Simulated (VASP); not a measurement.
# TiO2 (C2/c) in VASP: notebook

Runs on TiO2. Level: r2SCAN+D3(BJ). Tasks: single point.

Everything below comes from runs of VASP 6.6.1. Logs are shortened: lines on timing, memory, paths and dates and some standing lists are left out, and cuts for length are marked.

### Step 1. The cell of the first run

Symmetry: C2/c, No. 15, monoclinic system. Conventional cell: a = 5.186 Å, b = 5.187 Å, c = 5.244 Å, α = 90.00°, β = 118.77°, γ = 90.00°. Ti (site symmetry 2) has 6 O at 1.85 to 1.92 Å within 2.5 Å. Within 2.5 Å of O (site symmetry 1) lie 3 Ti at 1.85 to 1.92 Å and 2 O at 2.39 Å.

### Step 2. Single point, r2SCAN+D3(BJ)

File POSCAR:

```
TiO2
1.0
    2.5931451752     -2.5937488941      0.0000000000
    2.5931451752      2.5937488941      0.0000000000
   -2.5236695872      0.0000000000      4.5965432286
Ti O
2 4
Direct
    0.1341100000      0.8658900000      0.2500000000
    0.8658900000      0.1341100000      0.7500000000
    0.3312200000      0.0887600000      0.6671500000
    0.6687800000      0.9112400000      0.3328500000
    0.9112400000      0.6687800000      0.8328500000
    0.0887600000      0.3312200000      0.1671500000
```

File INCAR.step1:

```
SYSTEM = TiO2
PREC = Accurate ; ENCUT = 520
ISMEAR = -1 ; SIGMA = 0.02
LREAL = .FALSE. ; LASPH = .TRUE.
NELM = 80 ; NBANDS = 33
GGA = PE ; ALGO = Normal
EDIFF = 1E-4 ; LWAVE = .TRUE.
LCHARG = .FALSE.
```

File INCAR.step2:

```
SYSTEM = TiO2
PREC = Accurate ; ENCUT = 520
EDIFF = 1E-7 ; ISMEAR = -1
SIGMA = 0.02 ; LREAL = .FALSE.
LASPH = .TRUE. ; NELM = 80
ALGO = Normal ; ISIF = 2
LWAVE = .FALSE. ; LCHARG = .TRUE.
METAGGA = R2SCAN ; LMIXTAU = .TRUE.
IVDW = 12 ; VDW_S6 = 1.0
VDW_S8 = 0.78981345 ; VDW_A1 = 0.49484001
VDW_A2 = 5.73083694 ; LELF = .TRUE.
LVHAR = .TRUE. ; NBANDS = 33
ISTART = 1
```

File KPOINTS:

```
Automatic mesh
0
G
  6 6 4
  0 0 0
```

Potentials or basis: VASP PAW PBE potentials, release 64 (Ti_sv, O).

Started as:

```
$ cat potpaw_PBE.64/Ti_sv/POTCAR potpaw_PBE.64/O/POTCAR > POTCAR
$ cp INCAR.step1 INCAR
$ mpirun -np 1 vasp_std > vasp.out
$ cp INCAR.step2 INCAR
$ mpirun -np 1 vasp_std > vasp.out
```

OUTCAR:

```text
SYSTEM = TiO2
   PREC = Accurate
   ENCUT = 520
   EDIFF = 1E-7
   ISMEAR = -1
   LREAL = .FALSE.
   LASPH = .TRUE.
   NELM = 80
   ISIF = 2
   METAGGA = R2SCAN
   IVDW = 12
   ISTART = 1
 IVDW          = 12

 ion  position               nearest neighbor table
   1  0.134  0.866  0.250-   4 1.85   6 1.85   6 1.89   4 1.89   3 1.92   5 1.92   2 2.92   2 2.92

   2  0.866  0.134  0.750-   5 1.85   3 1.85   5 1.89   3 1.89   6 1.92   4 1.92   1 2.92   1 2.92

   3  0.331  0.089  0.667-   2 1.85   2 1.89   1 1.92
   4  0.669  0.911  0.333-   1 1.85   1 1.89   2 1.92
   5  0.911  0.669  0.833-   2 1.85   2 1.89   1 1.92
   6  0.089  0.331  0.167-   1 1.85   1 1.89   2 1.92

  LATTYP: Found a base centered monoclinic cell.
 ALAT       =     5.1862903504
 B/A-ratio  =     1.0002328134
 C/A-ratio  =     1.0110828889
 COS(beta)  =    -0.4812701284

  Lattice vectors:

 A1 = (   2.5931451752,  -2.5937488941,   0.0000000000)
 A2 = (   2.5931451752,   2.5937488941,   0.0000000000)
 A3 = (  -2.5236695872,   0.0000000000,   4.5965432286)

Analysis of symmetry for initial positions (statically):
=====================================================================
 Subroutine PRICEL returns:
 Original cell was already a primitive cell.

 Routine SETGRP: Setting up the symmetry group for a
 base centered monoclinic supercell.

 Subroutine GETGRP returns: Found  4 space group operations
 (whereof  2 operations were pure point group operations)
 out of a pool of  4 trial point group operations.

The static configuration has the point symmetry S_2 .
 The point group associated with its full space group is C_2h.

Analysis of symmetry for dynamics (positions and initial velocities):
=====================================================================
 Subroutine PRICEL returns:
 Original cell was already a primitive cell.

 Routine SETGRP: Setting up the symmetry group for a
 base centered monoclinic supercell.

 Subroutine GETGRP returns: Found  4 space group operations
 (whereof  2 operations were pure point group operations)
 out of a pool of  4 trial point group operations.

The dynamic configuration has the point symmetry S_2 .
 The point group associated with its full space group is C_2h.

 Subroutine INISYM returns: Found  4 space group operations
 (whereof  2 operations are pure point group operations),
 and found     1 'primitive' translations

----------------------------------------------------------------------------------------

                                     Primitive cell

  volume of cell :      61.8324

  direct lattice vectors                    reciprocal lattice vectors
     2.593145175 -2.593748894  0.000000000     0.192816046 -0.192771167  0.105863030
     2.593145175  2.593748894  0.000000000     0.192816046  0.192771167  0.105863030
    -2.523669587  0.000000000  4.596543229     0.000000000  0.000000000  0.217554791

  length of vectors
     3.667687995  3.667687995  5.243769430     0.292482019  0.292482019  0.217554791

  position of ions in fractional coordinates (direct lattice)
     0.134110000  0.865890000  0.250000000
     0.865890000  0.134110000  0.750000000
     0.331220000  0.088760000  0.667150000
     0.668780000  0.911240000  0.332850000
     0.911240000  0.668780000  0.832850000
     0.088760000  0.331220000  0.167150000

  ion indices of the primitive-cell ions
   primitive index   ion index
                 1           1
                 2           2
                 3           3
                 4           4
                 5           5
                 6           6

----------------------------------------------------------------------------------------

 KPOINTS: Automatic mesh

Automatic generation of k-mesh.
 Grid dimensions read from file:
 generate k-points for:    6    6    4

 Generating k-lattice:

  Cartesian coordinates                     Fractional coordinates (reciprocal lattice)
     0.032136008 -0.032128528  0.017643838     0.166666667  0.000000000  0.000000000
     0.032136008  0.032128528  0.017643838     0.000000000  0.166666667  0.000000000
     0.000000000  0.000000000  0.054388698     0.000000000  0.000000000  0.250000000

  Length of vectors
     0.048747003  0.048747003  0.054388698

  Shift w.r.t. Gamma in fractional coordinates (k-lattice)
     0.000000000  0.000000000  0.000000000

 Subroutine IBZKPT returns following result:
 ===========================================

 Found     47 irreducible k-points:

 Following reciprocal coordinates:
            Coordinates               Weight
  0.000000  0.000000  0.000000      1.000000
  0.166667 -0.000000 -0.000000      4.000000
  0.333333  0.000000 -0.000000      4.000000
  0.500000 -0.000000 -0.000000      2.000000
  0.166667  0.166667 -0.000000      2.000000
  0.333333  0.166667 -0.000000      4.000000
[... 16 lines left out ...]
 -0.333333  0.166667  0.250000      4.000000
 -0.166667  0.166667  0.250000      4.000000
 [... further k-points ...]
   k-points           NKPTS =     47   k-points in BZ     NKDIM =     47   number of bands    NBANDS=     33
   number of dos      NEDOS =    301   number of ions     NIONS =      6
   total plane-waves  NPLWV =  31360
   dimension x,y,z NGX =    28 NGY =   28 NGZ =   40
   dimension x,y,z NGXF=    56 NGYF=   56 NGZF=   80
   ions per type =               2   4
   NGX,Y,Z   is equivalent  to a cutoff of  12.69, 12.69, 12.68 a.u.
   NGXF,Y,Z  is equivalent  to a cutoff of  25.38, 25.38, 25.36 a.u.
 SYSTEM =  TiO2
   PREC   = accura    normal or accurate (medium, high low for compatibility)
   ISTART =      1    job   : 0-new  1-cont  2-samecut
   ICHARG =      0    charge: 1-file 2-atom 10-const
   ISPIN  =      1    spin polarized calculation?
   LNONCOLLINEAR =      F non collinear calculations
   LSORBIT =      F    spin-orbit coupling
   LASPH  =      T    aspherical Exc in radial PAW
   ENCUT  =  520.0 eV  38.22 Ry    6.18 a.u.   6.82  6.82  9.75*2*pi/ulx,y,z
   NELM   =     80;   NELMIN=  2; NELMDL=  0     # of ELM steps
   EDIFF  = 0.1E-06   stopping-criterion for ELM
   LREAL  =      F    real-space projection
   EDIFFG = 0.1E-05   stopping-criterion for IOM
   NSW    =      0    number of steps for IOM
   IBRION =     -1    ionic relax: 0-MD 1-quasi-New 2-CG
   NFREE  =      0    steps in history (QN), initial steepest desc. (CG)
   ISIF   =      2    stress and relaxation
   ISYM   =      2    0-nonsym 1-usesym 2-fastsym
   POTIM  = 0.5000    time-step for ionic-motion
   TEBEG  =    0.0;   TEEND  =   0.0 temperature during run
   PSTRESS=    0.0 pullay stress
   NELECT =      48.0000    total number of electrons
   NUPDOWN=      -1.0000    fix difference up-down
   EMIN   =  10.00;   EMAX   =-10.00  energy-range for DOS
   EFERMI =   0.00;   METHOD = LEGACY
   ISMEAR =    -1;   SIGMA  =   0.02  broadening in eV -4-tet -1-fermi 0-gaus
   EFERMI_NEDOS =   21; number of points for ismear=-14 and -15
   IALGO  =     38    algorithm
   IMIX   =      4    mixing-type and parameters
     AMIX     =   0.40;   BMIX     =  1.00
     AMIX_MAG =   1.60;   BMIX_MAG =  1.00
  volume/ion in A,a.u.               =      10.31        69.54
  Fermi-wavevector in a.u.,A,eV,Ry     =   1.504584  2.843252 30.800516  2.263774
  Thomas-Fermi vector in A             =   2.615545
   LORBIT       =      0    0 simple, 1 ext, 2 COOP (PROOUT), +10 PAW based schemes
   METAGGA = R2SCAN    functional components
   LHFCALC =     F    Hartree Fock is set to
   AEXX    =    0.0000 exact exchange contribution
   IVDW    =    12    specifies the selected vdW correction
   LEPSILON=     F    determine dielectric tensor
   LRPA    =     F    only Hartree local field effects (RPA)
 non-spin polarized calculation
  energy-cutoff  :      520.00
  volume of cell :       61.83
 maximum number of plane-waves:      1680
   NGX = 13   NGY = 13   NGZ = 19

 number of electron      48.0000009 magnetization

 Free energy of the ion-electron system (eV)
  ---------------------------------------------------
  ext. energy  EPLUGINS =         0.00000000
  ---------------------------------------------------
  free energy    TOTEN  =       -69.27831216 eV

  energy without entropy =      -69.27831216  energy(sigma->0) =      -69.27831216

 E-fermi :   4.4951     XC(G=0): -12.0156

 val. band max:        3.9468250309   @ k =   0.5000   0.5000  -0.0000
 cond. band min:       6.7319714212   @ k =   0.0000   0.0000   0.0000
 fundamental gap:      2.7851463903
 Fermi energy:         4.4951075773

 k-point     1 :       0.0000    0.0000    0.0000
  band No.  band energies     occupation
      1     -54.1830      2.00000
      2     -54.0851      2.00000
      3     -29.7934      2.00000
      4     -29.4249      2.00000
      5     -29.4238      2.00000
      6     -29.3229      2.00000
[... 25 lines left out ...]
     32      10.4998      0.00000
     33      10.5757      0.00000

 k-point     2 :       0.1667   -0.0000   -0.0000
  band No.  band energies     occupation
      1     -54.1768      2.00000
      2     -54.0893      2.00000
      3     -29.7802      2.00000
      4     -29.4815      2.00000
      5     -29.4285      2.00000
      6     -29.3454      2.00000
[... 25 lines left out ...]
     32      10.8004      0.00000
     33      11.2361      0.00000
[... 754 lines left out ...]
     32      11.8910      0.00000
     33      12.0647      0.00000

 k-point    24 :      -0.1667    0.1667    0.2500
  band No.  band energies     occupation
      1     -54.1621      2.00000
      2     -54.1021      2.00000
      3     -29.7255      2.00000
      4     -29.5282      2.00000
      5     -29.4698      2.00000
      6     -29.3595      2.00000
[... 25 lines left out ...]
     32      11.4508      0.00000
     33      11.6529      0.00000

 [... further k-points ...]

------------------------ aborting loop because EDIFF is reached ----------------------------------------

 Edisp (eV)   -0.71086

 E8    (eV) :    -0.2194

  FORCE on cell =-STRESS in cart. coord.  units (eV):
  Direction    XX          YY          ZZ          XY          YZ          ZX
  --------------------------------------------------------------------------------------
  -------------------------------------------------------------------------------------
  Total      10.33233    10.28261    10.99886     0.00000     0.00000     0.43830
  in kB     267.72748   266.43895   284.99825     0.00000     0.00000    11.35703
  external pressure =      273.05 kB  Pullay stress =        0.00 kB

 VOLUME and BASIS-vectors are now :
 -----------------------------------------------------------------------------
  energy-cutoff  :      520.00
  volume of cell :       61.83
      direct lattice vectors                 reciprocal lattice vectors
     2.593145175 -2.593748894  0.000000000     0.192816046 -0.192771167  0.105863030
     2.593145175  2.593748894  0.000000000     0.192816046  0.192771167  0.105863030
    -2.523669587  0.000000000  4.596543229     0.000000000  0.000000000  0.217554791

 POSITION                                       TOTAL-FORCE (eV/Angst)
 -----------------------------------------------------------------------------------
      1.96223      1.89805      1.14914        -0.000000      0.268686     -0.000000
      0.70039     -1.89805      3.44741         0.000000     -0.268686      0.000000
     -0.59460     -0.62888      3.06658        -0.126132      0.126865      0.666521
      3.25722      0.62888      1.52996         0.126132     -0.126865     -0.666521
      1.99538     -0.62888      3.82823         0.126132      0.126865     -0.666521
      0.66724      0.62888      0.76831        -0.126132     -0.126865      0.666521
 -----------------------------------------------------------------------------------
    total drift:                               -0.000000      0.000000      0.000000

  FREE ENERGIE OF THE ION-ELECTRON SYSTEM (eV)
  ---------------------------------------------------
  free  energy   TOTEN  =       -69.9891767278 eV

  energy  without entropy=      -69.9891767278  energy(sigma->0) =      -69.98917673
```

Run time: 11 min. Hardware: 1 thread of Intel Xeon 8259CL, shared host; peak memory 0.23 GiB.

What came out:

* Free energy: -69.9892 eV
* Pressure: 27.3 GPa
* Largest force: 0.690 eV/Å
* Band gap on the k mesh: 2.79 eV (least direct gap 3.13 eV)
* Dispersion energy per atom: -0.118 eV

Forces in eV/Å, atoms in the order of the input:
```
Ti   0.000  0.269  0.000
Ti   0.000 -0.269  0.000
O   -0.126  0.127  0.667
O    0.126 -0.127 -0.667
O    0.126  0.127 -0.667
O   -0.126 -0.127  0.667
```

Stress tensor (GPa, compression positive):
```
26.77  0.00  1.14
 0.00 26.64  0.00
 1.14  0.00 28.50
```

Levels at points of the mesh, in eV from the valence-band top:
| k point | band 20 | band 21 | band 22 | band 23 | band 24 | band 25 | band 26 | band 27 | band 28 | band 29 |
| --- | --- | --- | --- | --- | --- | --- | --- | --- | --- | --- |
| (0.00, 0.00, 0.00) | -0.83 | -0.66 | -0.65 | -0.58 | -0.58 | 2.79 | 3.71 | 5.00 | 5.01 | 5.01 |
| (0.50, 0.00, 0.00) | -2.23 | -2.17 | -1.15 | -0.74 | -0.64 | 4.22 | 4.43 | 4.44 | 4.76 | 5.30 |
| (0.50, 0.50, 0.00) | -2.81 | -2.47 | -2.09 | -0.01 | 0.00 | 4.27 | 4.32 | 4.62 | 5.03 | 6.03 |
| (0.00, 0.00, 0.50) | -1.45 | -1.30 | -1.30 | -0.08 | -0.08 | 3.23 | 3.23 | 4.81 | 4.81 | 5.24 |
| (0.50, 0.00, 0.50) | -2.18 | -2.12 | -1.13 | -0.73 | -0.65 | 4.04 | 4.56 | 4.58 | 4.59 | 5.40 |
| (0.50, 0.50, 0.50) | -2.97 | -2.28 | -2.28 | -0.02 | -0.02 | 4.30 | 4.30 | 4.83 | 4.83 | 6.06 |

Caveat: the cell stands under pressure; the PAW data sets were made with another functional, which shifts forces and pressure a little.

### Step 3. Single point, r2SCAN+D3(BJ)

This run uses another cell than the first one, of 10.77 Å³/atom.

Changes to POSCAR since step 2:

```diff
@@ -2,5 +2,5 @@
 1.0
-    2.5931451752     -2.5937488941      0.0000000000
-    2.5931451752      2.5937488941      0.0000000000
-   -2.5236695872      0.0000000000      4.5965432286
+    2.6318545414     -2.6324672724      0.0000000000
+    2.6318545414      2.6324672724      0.0000000000
+   -2.5613418515      0.0000000000      4.6651584674
 Ti O
```

File INCAR.step1:

```
PREC = Accurate ; ENCUT = 520
ISMEAR = -1 ; SIGMA = 0.02
LREAL = F ; LASPH = T
NELM = 80 ; NBANDS = 33
GGA = PE ; ALGO = Normal
EDIFF = 1E-4 ; LWAVE = T
LCHARG = F
```

File INCAR.step2:

```
PREC = Accurate ; ENCUT = 520
EDIFF = 1E-7 ; ISMEAR = -1
SIGMA = 0.02 ; LREAL = F
LASPH = T ; NELM = 80
ALGO = Normal ; ISIF = 2
LWAVE = F ; LCHARG = F
METAGGA = R2SCAN ; LMIXTAU = T
IVDW = 12 ; VDW_S6 = 1.0
VDW_S8 = 0.78981345 ; VDW_A1 = 0.49484001
VDW_A2 = 5.73083694 ; NBANDS = 33
ISTART = 1
```

File KPOINTS:

```
Automatic mesh
0
Gamma
  6 6 4
```

Potentials or basis: VASP PAW PBE potentials, release 64 (Ti_sv, O).

Started as:

```
$ cat potpaw_PBE.64/Ti_sv/POTCAR potpaw_PBE.64/O/POTCAR > POTCAR
$ cp INCAR.step1 INCAR
$ mpirun -np 1 vasp_std > vasp.out
$ cp INCAR.step2 INCAR
$ mpirun -np 1 vasp_std > vasp.out
```

OUTCAR:

```text
PREC = Accurate
   ENCUT = 520
   EDIFF = 1E-7
   ISMEAR = -1
   LREAL = F
   LASPH = T
   NELM = 80
   ISIF = 2
   METAGGA = R2SCAN
   IVDW = 12
   ISTART = 1
 IVDW          = 12

 ion  position               nearest neighbor table
   1  0.134  0.866  0.250-   4 1.88   6 1.88   6 1.92   4 1.92   3 1.95   5 1.95
   2  0.866  0.134  0.750-   5 1.88   3 1.88   5 1.92   3 1.92   6 1.95   4 1.95
   3  0.331  0.089  0.667-   2 1.88   2 1.92   1 1.95
   4  0.669  0.911  0.333-   1 1.88   1 1.92   2 1.95
   5  0.911  0.669  0.833-   2 1.88   2 1.92   1 1.95
   6  0.089  0.331  0.167-   1 1.88   1 1.92   2 1.95

  LATTYP: Found a base centered monoclinic cell.
 ALAT       =     5.2637090828
 B/A-ratio  =     1.0002328134
 C/A-ratio  =     1.0110828889
 COS(beta)  =    -0.4812701284

  Lattice vectors:

 A1 = (   2.6318545414,  -2.6324672724,   0.0000000000)
 A2 = (   2.6318545414,   2.6324672724,   0.0000000000)
 A3 = (  -2.5613418515,   0.0000000000,   4.6651584674)

Analysis of symmetry for initial positions (statically):
=====================================================================
 Subroutine PRICEL returns:
[... 184 lines left out ...]
 fundamental gap:      2.6770858038
 Fermi energy:         4.1060915930

 k-point     1 :       0.0000    0.0000    0.0000
  band No.  band energies     occupation
      1     -54.8123      2.00000
      2     -54.7327      2.00000
      3     -30.3304      2.00000
      4     -30.0193      2.00000
      5     -30.0188      2.00000
      6     -29.9338      2.00000
[... 853 lines left out ...]
     32      10.5515      0.00000
     33      10.7620      0.00000

 [... further k-points ...]

------------------------ aborting loop because EDIFF is reached ----------------------------------------

 Edisp (eV)   -0.68003

 E8    (eV) :    -0.2100

  FORCE on cell =-STRESS in cart. coord.  units (eV):
  Direction    XX          YY          ZZ          XY          YZ          ZX
  --------------------------------------------------------------------------------------
  -------------------------------------------------------------------------------------
  Total       5.30780     5.26872     5.72166     0.00000     0.00000     0.23771
  in kB     131.55390   130.58546   141.81150     0.00000     0.00000     5.89176
  external pressure =      134.65 kB  Pullay stress =        0.00 kB

 VOLUME and BASIS-vectors are now :
 -----------------------------------------------------------------------------
  energy-cutoff  :      520.00
  volume of cell :       64.64
      direct lattice vectors                 reciprocal lattice vectors
     2.631854541 -2.632467272  0.000000000     0.189980104 -0.189935885  0.104305994
     2.631854541  2.632467272  0.000000000     0.189980104  0.189935885  0.104305994
    -2.561341851  0.000000000  4.665158467     0.000000000  0.000000000  0.214354991

 POSITION                                       TOTAL-FORCE (eV/Angst)
 -----------------------------------------------------------------------------------
      1.99152      1.92639      1.16629        -0.000000      0.203949      0.000000
      0.71085     -1.92639      3.49887        -0.000000     -0.203949     -0.000000
     -0.60347     -0.63827      3.11236        -0.079869      0.067669      0.332659
      3.30584      0.63827      1.55280         0.079869     -0.067669     -0.332659
      2.02517     -0.63827      3.88538         0.079869      0.067669     -0.332659
      0.67720      0.63827      0.77978        -0.079869     -0.067669      0.332659
 -----------------------------------------------------------------------------------
    total drift:                               -0.000000      0.000000      0.000000

  FREE ENERGIE OF THE ION-ELECTRON SYSTEM (eV)
  ---------------------------------------------------
  free  energy   TOTEN  =       -70.3478893024 eV

  energy  without entropy=      -70.3478893024  energy(sigma->0) =      -70.34788930
```

Run time: 9.8 min. Hardware: 1 thread of Intel Xeon 8259CL, shared host; peak memory 0.23 GiB.

Results:

```
Free energy                : -70.3479 eV
Pressure                   : 13.5 GPa
Largest force              : 0.349 eV/Å
Band gap on the k mesh     : 2.68 eV (least direct gap 3.03 eV)
Dispersion energy per atom : -0.113 eV
```

Forces in eV/Å, atoms in the order of the input:
```
Ti   0.000  0.204  0.000
Ti   0.000 -0.204  0.000
O   -0.080  0.068  0.333
O    0.080 -0.068 -0.333
O    0.080  0.068 -0.333
O   -0.080 -0.068  0.333
```

Caveat: the cell stands under pressure; the PAW data sets were made with another functional, which shifts forces and pressure a little.

(Part 1 of 2 ends here.)
